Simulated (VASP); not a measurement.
Input of a VASP 6.6.1 run:

File INCAR:

```
ALGO = Normal ; EDIFF = 1E-6
ENCUT = 500 ; GGA = PE
GGA_COMPAT = F ; ISIF = 2
ISMEAR = 0 ; LASPH = T
LCHARG = T ; LELF = T
LREAL = F ; LVHAR = T
LWAVE = F ; NBANDS = 21
NELM = 120 ; PREC = Accurate
SIGMA = 0.1
```

Contents of KPOINTS:

```
k-points
0
Gamma
  12 12 12
```

File POSCAR:

```
Ge
1.0
    0.0000000000      2.8808467964      2.8808467964
    2.8808467964      0.0000000000      2.8808467964
    2.8808467964      2.8808467964      0.0000000000
Ge
2
Direct
    0.0000000000      0.0000000000      0.0000000000
    0.2500000000      0.2500000000      0.2500000000
```

Potentials or basis: VASP PAW PBE potentials, release 64 (Ge_d).

Command:

```console
$ cat potpaw_PBE.64/Ge_d/POTCAR > POTCAR
$ mpirun -np 1 vasp_std > vasp.out
```

(1) What does it give for the pressure?

(2) Predict the band gap on the k mesh.

## Answers

(1) -0.1 GPa.

(2) zero (filled and empty bands touch).

Caveat: semilocal functionals underestimate gaps, and a narrow one can read as zero.

The PBE single point behind this (2 atoms in its input) took 96 s (wall time) on one MPI rank of Intel Xeon (Emerald Rapids). The host was shared with other jobs.
